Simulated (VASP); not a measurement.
# SnO (P4/nmm) in VASP: a series of runs, part 2 of 2

VASP 6.6.1.

## Step 3: Single point, LDA

This run uses another cell than the first one, of 18.12 Å³/atom.

The input, INCAR:

```
SYSTEM = SnO
PREC = Accurate
ENCUT = 520
EDIFF = 1E-6
ISMEAR = -1
SIGMA = 0.05
LREAL = .False.
LASPH = .True.
NELM = 100
ALGO = Normal
ISIF = 2
LWAVE = .False.
LCHARG = .False.
GGA = CA
NBANDS = 28
```

The input, KPOINTS:

```
regular mesh
0
Gamma
  7 7 6
  0 0 0
```

The input, POSCAR:

```
SnO
1.0
    3.8389522158      0.0000000000      0.0000000000
    0.0000000000      3.8389522158      0.0000000000
    0.0000000000      0.0000000000      4.9192779074
Sn O
2 2
Direct
    0.5000000000      0.0000000000      0.7646261400
    0.0000000000      0.5000000000      0.2353738600
    0.0000000000      0.0000000000      0.0000000000
    0.5000000000      0.5000000000      0.0000000000
```

Potentials or basis: VASP PAW LDA potentials, release 64 (Sn_d, O).

Launch:

```sh
cat potpaw_LDA.64/Sn_d/POTCAR potpaw_LDA.64/O/POTCAR > POTCAR
mpirun -np 1 vasp_std > vasp.out
```

Run time: 1.7 min. Hardware: 1 thread of Intel Xeon 8259CL, shared host; peak memory 0.2 GiB.

The run converged. Its results:

| Quantity | Value |
| --- | --- |
| Free energy | -25.6626 eV |
| Pressure | -4.7 GPa |
| Largest force | 0.392 eV/Å |
| Band gap on the k mesh | 0.50 eV (least direct gap 1.97 eV) |

Forces on the atoms (eV/Å):
```
Sn   0.000  0.000  0.392
Sn   0.000  0.000 -0.392
O    0.000  0.000  0.000
O    0.000  0.000  0.000
```

Stress tensor (GPa, compression positive):
```
-4.99  0.00  0.00
 0.00 -4.99  0.00
 0.00  0.00 -4.06
```

Levels at points of the mesh, in eV from the valence-band top:
```csv
k point,band 18,band 19,band 20,band 21,band 22,band 23
"(0.00, 0.00, 0.00)",-2.96,-2.96,0.00,2.01,4.17,4.77
"(0.00, 0.00, 0.50)",-2.98,-2.98,-2.00,1.57,3.06,3.06
```

Caveat: the cell stands under tension; semilocal functionals underestimate gaps, and a narrow one can read as zero; spin-orbit coupling is left out, which moves the levels of the heavy elements. A k mesh can miss the band edges.

## Step 4: Single point, LDA

This run uses another cell than the first one, of 18.48 Å³/atom.

The input, INCAR:

```
SYSTEM = SnO
PREC = Accurate ; ENCUT = 520
EDIFF = 1E-6 ; ISMEAR = -1
SIGMA = 0.05 ; LREAL = .FALSE.
LASPH = .TRUE. ; NELM = 60
ALGO = Normal ; ISIF = 2
LWAVE = .FALSE. ; LCHARG = .FALSE.
GGA = CA ; NBANDS = 28
```

The input, KPOINTS:

```
Automatic mesh
0
G
  7 7 6
  0 0 0
```

The input, POSCAR:

```
SnO
1.0
    3.8638811754      0.0000000000      0.0000000000
    0.0000000000      3.8638811754      0.0000000000
    0.0000000000      0.0000000000      4.9512221655
Sn O
2 2
Direct
    0.5000000000      0.0000000000      0.7646261400
    0.0000000000      0.5000000000      0.2353738600
    0.0000000000      0.0000000000      0.0000000000
    0.5000000000      0.5000000000      0.0000000000
```

Potentials or basis: VASP PAW LDA potentials, release 64 (Sn_d, O).

Launch:

```sh
cat potpaw_LDA.64/Sn_d/POTCAR potpaw_LDA.64/O/POTCAR > POTCAR
mpirun -np 1 vasp_std > vasp.out
```

OUTCAR:

```text
SYSTEM = SnO
   PREC = Accurate
   ENCUT = 520
   EDIFF = 1E-6
   ISMEAR = -1
   LREAL = .FALSE.
   LASPH = .TRUE.
   NELM = 60
   ISIF = 2
   GGA = CA

 ion  position               nearest neighbor table
   1  0.500  0.000  0.765-   3 2.26   4 2.26   4 2.26   3 2.26   2 3.59   2 3.59   2 3.59   2 3.59

   2  0.000  0.500  0.235-   3 2.26   4 2.26   3 2.26   4 2.26   1 3.59   1 3.59   1 3.59   1 3.59

   3  0.000  0.000  0.000-   1 2.26   2 2.26   2 2.26   1 2.26
   4  0.500  0.500  0.000-   1 2.26   2 2.26   1 2.26   2 2.26

  LATTYP: Found a simple tetragonal cell.
 ALAT       =     3.8638811754
 C/A-ratio  =     1.2814116016

  Lattice vectors:

 A1 = (   3.8638811754,   0.0000000000,   0.0000000000)
 A2 = (   0.0000000000,   3.8638811754,   0.0000000000)
 A3 = (   0.0000000000,   0.0000000000,   4.9512221655)

Analysis of symmetry for initial positions (statically):
=====================================================================
 Subroutine PRICEL returns:
 Original cell was already a primitive cell.

 Routine SETGRP: Setting up the symmetry group for a
 simple tetragonal supercell.

 Subroutine GETGRP returns: Found 16 space group operations
 (whereof  8 operations were pure point group operations)
 out of a pool of 16 trial point group operations.

The static configuration has the point symmetry D_2d.
 The point group associated with its full space group is D_4h.

Analysis of symmetry for dynamics (positions and initial velocities):
=====================================================================
 Subroutine PRICEL returns:
 Original cell was already a primitive cell.

 Routine SETGRP: Setting up the symmetry group for a
 simple tetragonal supercell.

 Subroutine GETGRP returns: Found 16 space group operations
 (whereof  8 operations were pure point group operations)
 out of a pool of 16 trial point group operations.

[... 122 lines left out ...]
   IALGO  =     38    algorithm
   IMIX   =      4    mixing-type and parameters
     AMIX     =   0.40;   BMIX     =  1.00
     AMIX_MAG =   1.60;   BMIX_MAG =  1.00
  volume/ion in A,a.u.               =      18.48       124.71
  Fermi-wavevector in a.u.,A,eV,Ry     =   1.334058  2.521005 24.214450  1.779712
  Thomas-Fermi vector in A             =   2.462869
   LORBIT       =      0    0 simple, 1 ext, 2 COOP (PROOUT), +10 PAW based schemes
   GGA     = CA    functional components
   LHFCALC =     F    Hartree Fock is set to
   AEXX    =    0.0000 exact exchange contribution
   IVDW    =     0    specifies the selected vdW correction
   LEPSILON=     F    determine dielectric tensor
   LRPA    =     F    only Hartree local field effects (RPA)
 non-spin polarized calculation
  energy-cutoff  :      520.00
  volume of cell :       73.92
 maximum number of plane-waves:      2006
 NGX is ok and might be reduce to    30
   NGX = 15   NGY = 15   NGZ = 19

 number of electron      39.9999996 magnetization

 Free energy of the ion-electron system (eV)
  ---------------------------------------------------
  ext. energy  EPLUGINS =         0.00000000
  ---------------------------------------------------
  free energy    TOTEN  =       -25.61551475 eV

  energy without entropy =      -25.61543590  energy(sigma->0) =      -25.61547533

 E-fermi :   6.3302     XC(G=0): -10.3924

 val. band max:        6.0407447457   @ k =   0.0000   0.0000   0.0000
 cond. band min:       6.6040905912   @ k =   0.4286   0.4286   0.0000
 fundamental gap:      0.5633458454
 Fermi energy:         6.3302282906

 k-point     1 :       0.0000    0.0000    0.0000
  band No.  band energies     occupation
      1     -15.5334      2.00000
      2     -15.1873      2.00000
      3     -15.1873      2.00000
      4     -15.1854      2.00000
      5     -15.1468      2.00000
      6     -15.1395      2.00000
[... 733 lines left out ...]
     27      14.8365      0.00000
     28      15.6714      0.00000

 [... further k-points ...]

------------------------ aborting loop because EDIFF is reached ----------------------------------------

  FORCE on cell =-STRESS in cart. coord.  units (eV):
  Direction    XX          YY          ZZ          XY          YZ          ZX
  --------------------------------------------------------------------------------------
  -------------------------------------------------------------------------------------
  Total       -3.0579422     -3.0579422     -2.4559969      0.0000000      0.0000000      0.0000000
  in kB      -66.2796047    -66.2796047    -53.2326946      0.0000000      0.0000000      0.0000000
  external PRESSURE =     -61.9306347 kB  Pullay stress =       0.0000000 kB

 VOLUME and BASIS-vectors are now :
 -----------------------------------------------------------------------------
  energy-cutoff  :      520.00
  volume of cell :       73.92
      direct lattice vectors                 reciprocal lattice vectors
     3.863881175  0.000000000  0.000000000     0.258807131  0.000000000  0.000000000
     0.000000000  3.863881175  0.000000000     0.000000000  0.258807131  0.000000000
     0.000000000  0.000000000  4.951222165     0.000000000  0.000000000  0.201970335

 POSITION                                       TOTAL-FORCE (eV/Angst)
 -----------------------------------------------------------------------------------
      1.93194      0.00000      3.78583         0.000000      0.000000      0.635052
      0.00000      1.93194      1.16539        -0.000000     -0.000000     -0.635052
      0.00000      0.00000      0.00000        -0.000000      0.000000     -0.000000
      1.93194      1.93194      0.00000         0.000000     -0.000000     -0.000000
 -----------------------------------------------------------------------------------
    total drift:                                0.000000      0.000000      0.000000

  FREE ENERGIE OF THE ION-ELECTRON SYSTEM (eV)
  ---------------------------------------------------
  free  energy   TOTEN  =       -25.6155147539 eV

  energy  without entropy=      -25.6154358993  energy(sigma->0) =      -25.61547533
```

Wall time 94 s (1 thread of Intel Xeon 8259CL, shared host); peak memory 0.2 GiB.

What came out:

| Item | Value |
| --- | --- |
| Free energy | -25.6155 eV |
| Pressure | -6.2 GPa |
| Largest force | 0.635 eV/Å |
| Band gap on the k mesh | 0.56 eV (least direct gap 1.97 eV) |

Forces on the atoms (eV/Å):
```
Sn   0.000  0.000  0.635
Sn   0.000  0.000 -0.635
O    0.000  0.000  0.000
O    0.000  0.000  0.000
```

Caveat: the cell stands under tension; semilocal functionals underestimate gaps, and a narrow one can read as zero; spin-orbit coupling is left out, which moves the levels of the heavy elements. A k mesh can miss the band edges.

## Step 5: Single point, LDA

This run uses another cell than the first one, of 18.84 Å³/atom.

The input, INCAR:

```
SYSTEM = SnO
ALGO = Normal ; EDIFF = 1E-6
ENCUT = 520 ; GGA = CA
ISIF = 2 ; ISMEAR = -1
LASPH = .True. ; LCHARG = .False.
LREAL = .False. ; LWAVE = .False.
NBANDS = 28 ; NELM = 60
PREC = Accurate ; SIGMA = 0.05
```

The input, KPOINTS:

```
k-points
0
Gamma
  7 7 6
  0 0 0
```

The input, POSCAR:

```
SnO
1.0
    3.8884925471      0.0000000000      0.0000000000
    0.0000000000      3.8884925471      0.0000000000
    0.0000000000      0.0000000000      4.9827594627
Sn O
2 2
Direct
    0.5000000000      0.0000000000      0.7646261400
    0.0000000000      0.5000000000      0.2353738600
    0.0000000000      0.0000000000      0.0000000000
    0.5000000000      0.5000000000      0.0000000000
```

Launch:

```sh
cat potpaw_LDA.64/Sn_d/POTCAR potpaw_LDA.64/O/POTCAR > POTCAR
mpirun -np 1 vasp_std > vasp.out
```

Run time: 88 s. Hardware: 1 thread of Intel Xeon 8259CL, shared host; peak memory 0.2 GiB.

It converged, with:

```yaml
Free_energy: -25.5557 eV
Pressure: -7.5 GPa
Largest_force: 0.861 eV/Å
Band_gap_on_the_k_mesh: 0.62 eV (least direct gap 1.95 eV)
```

Forces in eV/Å, atoms in the order of the input:
```
Sn   0.000  0.000  0.861
Sn   0.000  0.000 -0.861
O    0.000  0.000  0.000
O    0.000  0.000  0.000
```

Stress tensor (GPa, compression positive):
```
-8.09  0.00  0.00
 0.00 -8.09  0.00
 0.00  0.00 -6.47
```

Levels at points of the mesh, in eV from the valence-band top:
| k point | band 18 | band 19 | band 20 | band 21 | band 22 | band 23 |
| --- | --- | --- | --- | --- | --- | --- |
| (0.00, 0.00, 0.00) | -2.69 | -2.69 | 0.00 | 1.95 | 4.21 | 4.75 |
| (0.00, 0.00, 0.50) | -2.71 | -2.71 | -1.80 | 1.62 | 3.12 | 3.12 |

Caveat: the cell stands under tension; semilocal functionals underestimate gaps, and a narrow one can read as zero; spin-orbit coupling is left out, which moves the levels of the heavy elements.

## Step 6: Summary

| cell | gap on the mesh (eV) | pressure (GPa) | largest force (eV/Å) |
| --- | --- | --- | --- |
| a = 3.814, b = 3.814, c = 4.887 Å, 4 atoms | 0.44 | -3.0 | 0.13 |
| a = 3.839, b = 3.839, c = 4.919 Å, 4 atoms | 0.50 | -4.7 | 0.39 |
| a = 3.864, b = 3.864, c = 4.951 Å, 4 atoms | 0.56 | -6.2 | 0.64 |
| a = 3.888, b = 3.888, c = 4.983 Å, 4 atoms | 0.62 | -7.5 | 0.86 |

Alike in all rows: task single point; level LDA; potentials or basis VASP PAW LDA potentials, release 64 (Sn_d, O); no spin polarisation; k mesh 7 × 7 × 6; cutoff (eV) 520; smearing fermi-dirac 0.05 eV.

Caveats: semilocal functionals underestimate gaps, and a narrow one can read as zero; spin-orbit coupling is left out, which moves the levels of the heavy elements; the cell stands under tension (at least some runs).

Total energies depend on the potentials used, so only differences within one code and one set of settings carry meaning.
